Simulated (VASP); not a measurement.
# Ga2O3 (C2/m) in VASP: relaxation of cell and atoms with PBE

Aim: the relaxation of cell and atoms of Ga2O3 with PBE.

All numbers are computed with VASP 6.6.1; they aren't measurements. Logs are shortened: lines on timing, memory, paths and dates and some standing lists are left out, and cuts for length are marked.

### 1 The cell of the first run

It takes space group C2/m (No. 12, monoclinic). The conventional cell has a = 12.280 Å, b = 3.048 Å, c = 5.817 Å, α = 90.00°, β = 103.76°, γ = 90.00°. Ga (site symmetry m) has 6 O at 1.94 to 2.08 Å within 2.6 Å. Ga (site symmetry m) has 4 O at 1.84 to 1.87 Å within 2.4 Å. O (site symmetry m) has 3 Ga at 1.84 to 1.94 Å within 2.4 Å. Within 2.5 Å of O (site symmetry m) lie 4 Ga at 1.87 to 2.08 Å. Within 2.4 Å of O (site symmetry m) lie 3 Ga at 1.84 to 1.95 Å.

### 2 Relaxation of cell and atoms, PBE

The input, INCAR:

```
SYSTEM = Ga2O3
PREC = Accurate
ENCUT = 600
EDIFF = 1E-7
ISMEAR = -1
SIGMA = 0.02
LREAL = .FALSE.
LASPH = .TRUE.
NELM = 60
ALGO = Normal
ISIF = 3
LWAVE = .FALSE.
LCHARG = .FALSE.
GGA = PE
IBRION = 2
NSW = 80
EDIFFG = -0.005
KPAR = 4
```

The input, KPOINTS:

```
Automatic mesh
0
G
  8 8 4
  0 0 0
```

The input, POSCAR:

```
Ga2O3
1.0
    6.1402367100     -1.5237836800      0.0000000000
    6.1402367100      1.5237836800      0.0000000000
   -1.3841308900      0.0000000000      5.6503488600
Ga O
4 6
Direct
    0.3411617000      0.3411617000      0.6852696600
    0.6588383000      0.6588383000      0.3147303400
    0.9095256000      0.9095256000      0.2052140000
    0.0904744000      0.0904744000      0.7947860000
    0.5035308700      0.5035308700      0.7433359100
    0.4964691300      0.4964691300      0.2566640900
    0.8266289400      0.8266289400      0.4367698400
    0.1733710600      0.1733710600      0.5632301600
    0.1645049800      0.1645049800      0.1091540800
    0.8354950200      0.8354950200      0.8908459200
```

Potentials or basis: VASP PAW PBE potentials, release 64 (Ga_d, O).

On the command line:

```sh
cat potpaw_PBE.64/Ga_d/POTCAR potpaw_PBE.64/O/POTCAR > POTCAR
mpirun -np 4 vasp_std > vasp.out
```

OUTCAR:

```text
SYSTEM = Ga2O3
   PREC = Accurate
   ENCUT = 600
   EDIFF = 1E-7
   ISMEAR = -1
   LREAL = .FALSE.
   LASPH = .TRUE.
   NELM = 60
   ISIF = 3
   GGA = PE
   IBRION = 2
   NSW = 80
   EDIFFG = -0.005

 ion  position               nearest neighbor table
   1  0.341  0.341  0.685-   5 1.94  10 1.95  10 1.95   8 2.01   7 2.08   7 2.08
   2  0.659  0.659  0.315-   6 1.94   9 1.95   9 1.95   7 2.01   8 2.08   8 2.08
   3  0.910  0.910  0.205-  10 1.84   6 1.84   6 1.84   7 1.87
   4  0.090  0.090  0.795-   9 1.84   5 1.84   5 1.84   8 1.87
   5  0.504  0.504  0.743-   4 1.84   4 1.84   1 1.94
   6  0.496  0.496  0.257-   3 1.84   3 1.84   2 1.94
   7  0.827  0.827  0.437-   3 1.87   2 2.01   1 2.08   1 2.08
   8  0.173  0.173  0.563-   4 1.87   1 2.01   2 2.08   2 2.08
   9  0.165  0.165  0.109-   4 1.84   2 1.95   2 1.95
  10  0.835  0.835  0.891-   3 1.84   1 1.95   1 1.95

  LATTYP: Found a base centered monoclinic cell.
 ALAT       =    12.2804734200
 B/A-ratio  =     0.2481636706
 C/A-ratio  =     0.4737122036
 COS(beta)  =    -0.2379290544

  Lattice vectors:

 A1 = (   6.1402367100,  -1.5237836800,   0.0000000000)
 A2 = (   6.1402367100,   1.5237836800,   0.0000000000)
 A3 = (  -1.3841308900,   0.0000000000,   5.6503488600)

Analysis of symmetry for initial positions (statically):
=====================================================================
 Subroutine PRICEL returns:
 Original cell was already a primitive cell.

 Routine SETGRP: Setting up the symmetry group for a
 base centered monoclinic supercell.

 Subroutine GETGRP returns: Found  4 space group operations
 (whereof  4 operations were pure point group operations)
 out of a pool of  4 trial point group operations.

The static configuration has the point symmetry C_2h.

Analysis of symmetry for dynamics (positions and initial velocities):
=====================================================================
 Subroutine PRICEL returns:
 Original cell was already a primitive cell.

 Routine SETGRP: Setting up the symmetry group for a
 base centered monoclinic supercell.

 Subroutine GETGRP returns: Found  4 space group operations
 (whereof  4 operations were pure point group operations)
 out of a pool of  4 trial point group operations.

The dynamic configuration has the point symmetry C_2h.

 Subroutine INISYM returns: Found  4 space group operations
 (whereof  4 operations are pure point group operations),
 and found     1 'primitive' translations

[... 134 lines left out ...]
   LORBIT       =      0    0 simple, 1 ext, 2 COOP (PROOUT), +10 PAW based schemes
   GGA     = PE    functional components
   LHFCALC =     F    Hartree Fock is set to
   AEXX    =    0.0000 exact exchange contribution
   IVDW    =     0    specifies the selected vdW correction
   LEPSILON=     F    determine dielectric tensor
   LRPA    =     F    only Hartree local field effects (RPA)
 conjugate gradient relaxation of ions
 non-spin polarized calculation
  energy-cutoff  :      600.00
  volume of cell :      105.73
 maximum number of plane-waves:      3550
 NGX is ok and might be reduce to    54

--------------------------------------- Ionic step        1  -------------------------------------------

 number of electron      88.0000006 magnetization

 Free energy of the ion-electron system (eV)
  ---------------------------------------------------
  ext. energy  EPLUGINS =         0.00000000
  ---------------------------------------------------
  free energy    TOTEN  =       -59.59580000 eV

  energy without entropy =      -59.59580000  energy(sigma->0) =      -59.59580000

------------------------ aborting loop because EDIFF is reached ----------------------------------------

  FORCE on cell =-STRESS in cart. coord.  units (eV):
  Direction    XX          YY          ZZ          XY          YZ          ZX
  --------------------------------------------------------------------------------------
  -------------------------------------------------------------------------------------
  Total        4.6036791      4.9224382      4.5680842      0.0000000      0.0000000      0.0968059
  in kB       69.7592715     74.5894087     69.2199038      0.0000000      0.0000000      1.4668936
  external PRESSURE =      71.1895280 kB  Pullay stress =       0.0000000 kB
[... 113 lines left out ...]
  FREE ENERGIE OF THE ION-ELECTRON SYSTEM (eV)
  ---------------------------------------------------
  free  energy   TOTEN  =       -59.6811267166 eV

  energy  without entropy=      -59.6811267166  energy(sigma->0) =      -59.68112672

[... ionic steps 4 to 17 ...]

--------------------------------------- Ionic step       18  -------------------------------------------

 number of electron      88.0000004 magnetization

------------------------ aborting loop because EDIFF is reached ----------------------------------------
[... 83 lines left out ...]
--------------------------------------- Ionic step       20  -------------------------------------------

 number of electron      88.0000004 magnetization

 Free energy of the ion-electron system (eV)
  ---------------------------------------------------
  ext. energy  EPLUGINS =         0.00000000
  ---------------------------------------------------
  free energy    TOTEN  =       -59.68388930 eV

  energy without entropy =      -59.68388930  energy(sigma->0) =      -59.68388930

 E-fermi :   3.8785     XC(G=0): -11.3622

 val. band max:        3.4114261646   @ k =   0.5000   0.3750   0.5000
 cond. band min:       5.3925288628   @ k =   0.0000   0.0000   0.0000
 fundamental gap:      1.9811026982
 Fermi energy:         3.8784523788

 k-point     1 :       0.0000    0.0000    0.0000
  band No.  band energies     occupation
      1     -15.1914      2.00000
      2     -14.1421      2.00000
      3     -14.1104      2.00000
      4     -14.0044      2.00000
      5     -13.5644      2.00000
      6     -13.5597      2.00000
[... 1309 lines left out ...]
     51      12.7224      0.00000
     52      13.0073      0.00000

 [... further k-points ...]

------------------------ aborting loop because EDIFF is reached ----------------------------------------

  FORCE on cell =-STRESS in cart. coord.  units (eV):
  Direction    XX          YY          ZZ          XY          YZ          ZX
  --------------------------------------------------------------------------------------
  -------------------------------------------------------------------------------------
  Total        0.0111703      0.0079253      0.0084297      0.0000000      0.0000000      0.0036133
  in kB        0.1628639      0.1155522      0.1229057      0.0000000      0.0000000      0.0526819
  external PRESSURE =       0.1337740 kB  Pullay stress =       0.0000000 kB
[... 25 lines left out ...]
  FREE ENERGIE OF THE ION-ELECTRON SYSTEM (eV)
  ---------------------------------------------------
  free  energy   TOTEN  =       -59.6838893045 eV

  energy  without entropy=      -59.6838893045  energy(sigma->0) =      -59.68388930

 reached required accuracy - stopping structural energy minimisation
```

CONTCAR:

```text
Ga2O3
   1.00000000000000
     6.2303183112094578   -1.5432395927637548    0.0069062626832081
     6.2303183112094578    1.5432395927637548    0.0069062626832081
    -1.3980762451362381    0.0000000000000000    5.7129260661935879
  Ga              O
     4     6
Direct
     0.3415295346300505    0.3415295346300505    0.6859579449969728
     0.6584704653699495    0.6584704653699495    0.3140420550030273
     0.9100508668967595    0.9100508668967595    0.2052252278398041
     0.0899491331032405    0.0899491331032405    0.7947747721601959
     0.5040324902940464    0.5040324902940464    0.7434646995542297
     0.4959675097059533    0.4959675097059533    0.2565353004457707
     0.8263912469434845    0.8263912469434845    0.4358617066751516
     0.1736087530565157    0.1736087530565157    0.5641382933248484
     0.1637228195448383    0.1637228195448383    0.1090381918951185
     0.8362771804551618    0.8362771804551618    0.8909618081048812

  0.00000000E+00  0.00000000E+00  0.00000000E+00
  0.00000000E+00  0.00000000E+00  0.00000000E+00
  0.00000000E+00  0.00000000E+00  0.00000000E+00
  0.00000000E+00  0.00000000E+00  0.00000000E+00
  0.00000000E+00  0.00000000E+00  0.00000000E+00
  0.00000000E+00  0.00000000E+00  0.00000000E+00
  0.00000000E+00  0.00000000E+00  0.00000000E+00
  0.00000000E+00  0.00000000E+00  0.00000000E+00
  0.00000000E+00  0.00000000E+00  0.00000000E+00
  0.00000000E+00  0.00000000E+00  0.00000000E+00
```

Run time: 69 min. Hardware: 4 MPI ranks of Oxide Virtual Turin-like, shared host; peak memory 0.65 GiB.

Results:

| Property | Result |
| --- | --- |
| Free energy | -59.6839 eV |
| Relaxed volume | 10.99 Å³/atom |
| Relaxed cell | a = 6.419 Å, b = 6.419 Å, c = 5.882 Å, α = 103.28°, β = 103.28°, γ = 27.82° |
| Space group after relaxing (to 0.1 Å) | C2/m (No. 12) |
| Energy gained by relaxing | 8.8 meV/atom |
| Ionic steps | 20 |
| Pressure after relaxing | 0.0 GPa |
| Largest force after relaxing | 0.004 eV/Å |
| Band gap on the k mesh | 1.98 eV (least direct gap 2.00 eV) |

Forces in eV/Å, atoms in the order of the input:
```
Ga   0.000  0.000  0.004
Ga   0.000  0.000 -0.004
Ga  -0.001  0.000 -0.002
Ga   0.001  0.000  0.002
O   -0.002  0.000  0.000
O    0.002  0.000  0.000
O    0.000  0.000  0.001
O    0.000  0.000 -0.001
O   -0.003  0.000  0.000
O    0.003  0.000  0.000
```

Step by step:
```csv
step,energy change (eV),largest force (eV/Å),pressure (GPa),volume (Å³)
1,0.0000,0.1704,7.12,105.73
2,-0.0275,0.2758,-5.17,113.09
3,-0.0853,0.1529,-0.03,109.67
4,-0.0853,0.1498,0.13,109.59
5,-0.0872,0.0499,0.12,109.69
6,-0.0872,0.0450,0.12,109.69
7,-0.0876,0.0355,-0.05,109.82
8,-0.0876,0.0346,-0.08,109.84
9,-0.0878,0.0225,0.00,109.82
10,-0.0879,0.0205,0.06,109.81
11,-0.0880,0.0172,-0.03,109.87
12,-0.0880,0.0170,-0.01,109.87
13,-0.0880,0.0150,-0.02,109.87
14,-0.0880,0.0138,-0.02,109.88
15,-0.0881,0.0067,0.04,109.86
16,-0.0881,0.0079,0.03,109.86
17,-0.0881,0.0064,-0.03,109.89
18,-0.0881,0.0058,0.00,109.89
19,-0.0881,0.0061,-0.01,109.89
20,-0.0881,0.0036,0.01,109.89
```

Final structure:
```xyz
10
Lattice="6.2303 -1.5432 0.0069 6.2303 1.5432 0.0069 -1.3981 0.0000 5.7129" Properties=species:S:1:pos:R:3 pbc="T T T"
Ga    3.2967    0.0000    3.9235
Ga    7.7659    0.0000    1.8032
Ga   11.0529    0.0000    1.1850
Ga    0.0097    0.0000    4.5417
O     5.2411    0.0000    4.2543
O     5.8214    0.0000    1.4724
O     9.6880    0.0000    2.5015
O     1.3746    0.0000    3.2253
O     1.8876    0.0000    0.6252
O     9.1749    0.0000    5.1015
```

Levels at points of the mesh, in eV from the valence-band top:
```
           k point  band 42  band 43  band 44  band 45  band 46  band 47
(0.00, 0.00, 0.00)    -0.46    -0.28    -0.02     1.98     5.34     6.25
(0.50, 0.00, 0.00)    -0.69    -0.47    -0.09     5.33     6.12     6.80
(0.50, 0.50, 0.00)    -0.67    -0.41    -0.14     4.16     4.39     5.61
(0.00, 0.00, 0.50)    -0.59    -0.53    -0.29     4.33     4.53     6.26
(0.50, 0.00, 0.50)    -0.97    -0.69    -0.61     6.44     6.50     7.44
(0.50, 0.50, 0.50)    -0.63    -0.58    -0.01     4.73     4.96     5.79
```

A k mesh can miss the band edges.
